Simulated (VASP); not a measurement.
**BAs: single point with r2SCAN**

BAs:

```
CELL_PARAMETERS angstrom
-0.01595 2.37592 2.37592
2.37592 -0.01595 2.37592
2.37592 2.37592 -0.01595
ATOMIC_POSITIONS crystal
B 0.99971 0.99971 0.99971
As 0.25029 0.25029 0.25029
```

This cell differs from its parent crystal: strain along [111] -1.0%.

```yaml
Program: VASP 6.6.1
Task: single point
Functional: r2SCAN
Potentials_or_basis: VASP PAW PBE potentials, release 64 (B, As)
Cutoff: 520 eV
k_mesh: 10 × 10 × 10
Occupations: gaussian, width 0.01 eV
Spin: no spin polarisation
Dipole_correction: no
Further_INCAR_settings: ALGO = Normal; EDIFF = 1e-06; NBANDS = 11
```

```
Pressure               : 1.7 GPa
Band gap on the k mesh : 1.31 eV (least direct gap 3.35 eV)
```

Forces on the atoms (eV/Å):
```
B   -0.001 -0.001 -0.001
As   0.001  0.001  0.001
```

Stress tensor (GPa, compression positive):
```
1.74 1.08 1.08
1.08 1.74 1.08
1.08 1.08 1.74
```

Levels at points of the mesh, in eV from the valence-band top:
```csv
k point,band 1,band 2,band 3,band 4,band 5,band 6,band 7,band 8,band 9
"(0.00, 0.00, 0.00)",-16.27,-0.08,-0.08,0.00,3.35,3.35,3.49,5.19,10.36
"(0.50, 0.00, 0.00)",-13.25,-9.34,-1.99,-1.96,3.00,4.99,5.07,9.56,13.62
"(0.50, 0.50, 0.00)",-11.77,-9.15,-4.44,-4.34,1.51,1.68,12.13,12.18,13.89
"(0.50, 0.50, 0.50)",-13.14,-9.33,-2.07,-2.07,2.81,4.95,4.95,9.47,13.67
```

It took 81 s on 1 thread of Intel(R) Xeon(R) Platinum 8488C (Sapphire Rapids) (shared host), peak memory 0.19 GiB.

Caveat: the cell differs from its parent crystal (strain along [111] -1.0%); the PAW data sets were made with another functional, which shifts forces and pressure a little. A k mesh can miss the band edges.
